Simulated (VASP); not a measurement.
A run of VASP 6.6.1 is set up as follows.

INCAR

```
  ALGO = Normal
  EDIFF = 1E-6
  ENCUT = 520
  GGA = PS
  ISIF = 2
  ISMEAR = 0
  LASPH = T
  LCHARG = F
  LREAL = F
  LWAVE = F
  NBANDS = 12
  NELM = 60
  PREC = Accurate
  SIGMA = 0.1
```

KPOINTS

```
k-points
0
Gamma
  20 20 20
```

Contents of POSCAR:

```
Cr
1.0
    0.0000000000      1.7890644720      1.7890644720
    1.7890644720      0.0000000000      1.7890644720
    1.7890644720      1.7890644720      0.0000000000
Cr
1
Direct
    0.0000000000      0.0000000000      0.0000000000
```

Potentials or basis: VASP PAW PBE potentials, release 64 (Cr_pv).

Command:

```console
$ cat potpaw_PBE.64/Cr_pv/POTCAR > POTCAR
$ mpirun -np 1 vasp_std > vasp.out
```

Task: What does it give for the band gap on the k mesh?

Result: Zero (band 6 reaches 13.31 eV, above the bottom of band 7 at 10.23 eV).

Task: Estimate the pressure.

Result: -0.5 GPa.

Caveat: the PAW data sets were made with another functional, which shifts forces and pressure a little; the run has no spin polarisation. Spin polarisation is off, so any magnetic state and its effect on volume and gap are missing.

The PBEsol single point behind this needed 20 s (wall time) on one MPI rank of AMD EPYC 7R13 (Zen 3). The host was shared with other jobs.
